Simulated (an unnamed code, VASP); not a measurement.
## TiSi12O24: VASP beside the unnamed code

```xyz
37
Lattice="-2.4558 4.2535 5.4038 4.9115 0.0000 5.4038 4.9115 8.5070 0.0000" Properties=species:S:1:pos:R:3 pbc="T T T"
Si   -0.3228    4.1814    6.3608
Si    3.8297   10.4459    4.4817
Si    1.0834    2.2692    2.4993
Si    2.4947    8.4898    6.2726
Si    1.3323    6.1454    4.4094
Si    3.7343    6.3825    2.6570
Si    4.4218    4.3012    6.1583
Si    4.1420    1.8758    4.4744
Si    3.6514    6.6083    8.3071
Si    7.2954    8.5730    6.3371
Si    6.1819    6.3291    4.5016
Si    6.2129   10.7422    8.1707
O     1.0198    0.8720    1.6412
O     8.5216    9.1844    5.4973
O     2.6017    2.7817    2.5244
O     5.3509   10.3763    3.9448
O     3.5668    3.2872    5.2272
O     0.1846    3.4705    1.9548
O     3.9008    5.3626    1.3942
O     5.5830    5.0871    5.3384
O     5.1994    6.7139    3.2684
O     2.7961    5.7342    3.8302
O     6.3339    7.6247    5.4484
O     3.0360    7.7570    2.1783
O     3.4743    5.3793    7.0127
O     0.7561    4.8817    5.3208
O     5.3329    6.5786    8.5526
O     3.3705    6.3369    9.9737
O     1.6150    7.2229    5.6618
O     3.5303    8.0662    7.4617
O     6.3068    9.7303    6.9244
O     3.3456    8.9909    4.9845
O     7.6836   11.0294    8.7898
O     5.1928   10.1863    9.2986
O     3.7969   11.4407    5.7624
O     0.7490    3.6947    7.5732
Ti    1.4322    5.7804    7.4503
```

Alike in both runs: functional PBE; k mesh 2 × 2 × 1; occupations fermi-dirac, width 0.02 eV; no spin polarisation.

The unnamed code relaxed the structure, and its values are those at the end. VASP's run is a single point on that final structure, the one shown.

|  | VASP | unnamed code |
| --- | --- | --- |
| version | VASP 6.6.1 | unnamed code |
| potentials or method | VASP PAW PBE potentials, release 64 (Si, O, Ti_sv) | scalar-relativistic, plane waves, PAW |
| plane-wave cutoff (eV) | 520 | 420 |
| valence electrons in the cell | 204 | 204 |

```csv
,VASP,unnamed code,unnamed code less VASP
gap on the k mesh at the Fermi level (eV),1.10,1.10,+0.007
rms of the force components (eV/Å),0.020,0.008,-0.0120
```

The k mesh is coarse, so the values compare programs but aren't converged.

How long it took:

- unnamed code: 210 s of wall time on 2 threads of an Intel Xeon 6975P-C (Granite Rapids), started by `dft run input.yaml --threads 2 --pin off --max-ram 5120MiB --backend cpu --events-out ev --progress --plain --runs-dir out`.

Each time is that of a single run on a host shared with other jobs, which can slow it. The unnamed code's time covers its whole relaxation, of 28 steps. The unnamed code was a development build.
